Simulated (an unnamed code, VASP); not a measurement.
**Two plane-wave programs on Fe4Pt**

```
Fe Pt
1.0
    -3.30436    3.30436    1.45537
     3.30436   -3.30436    1.45537
     3.30436    3.30436   -1.45537
Fe Pt
4 1
Direct
  0.68813 0.89316 0.58129
  0.31187 0.10684 0.41871
  0.10684 0.68813 0.79497
  0.89316 0.31187 0.20503
  0.50000 0.50000 0.00000
```

Alike in both runs: functional PBE; k mesh 14 × 14 × 14; occupations gaussian, width 0.1 eV; collinear spin.

The unnamed code relaxed the structure, and its values are those at the end. VASP's run is a single point on that final structure, the one shown.

```csv
,VASP,unnamed code
version,VASP 6.6.1,unnamed code
potentials or method,"VASP PAW PBE potentials, release 64 (Fe, Pt)","scalar-relativistic, plane waves, PAW"
plane-wave cutoff (eV),600,420
valence electrons in the cell,42,82
```

|  | VASP | unnamed code | unnamed code less VASP |
| --- | --- | --- | --- |
| gap on the k mesh at the Fermi level (eV) | none | none | - |
| pressure (GPa) | -0.4 | 0.0 | +0.39 |
| net moment per atom (μB) | 2.24 | 2.24 | +0.001 |
| size of the moment on the site where the two differ most (μB) | 0.44 | 0.51 | +0.070 |

Site moments also hang on the region over which each program counts them. A gap of «none» marks a metal or a gap that the smearing closes. With one functional, cell and mesh, what is left measures potentials, basis and numerics. VASP's potentials hold 42 valence electrons a cell and the unnamed code's 82, so a difference there can come from the potentials and not from the codes.

Neither program's run includes spin-orbit coupling.

How long it took:

|  | unnamed code | VASP |
| --- | --- | --- |
| wall time | 120 s | not given |
| run on | 4 threads | 4 cores (one MPI rank each) |
| processor | Arm Neoverse V2 | Intel Xeon 6975P-C (Granite Rapids) |
| launch command | `dft run input.yaml --threads 4 --pin off --max-ram 8192MiB --backend cpu --events-out ev --progress --plain --runs-dir out` | `mpirun -np 4 vasp_std > vasp.out` |

Each time is that of a single run on a host shared with other jobs, which can slow it. The unnamed code's time covers its whole relaxation, of 2 steps. The unnamed code was a development build.
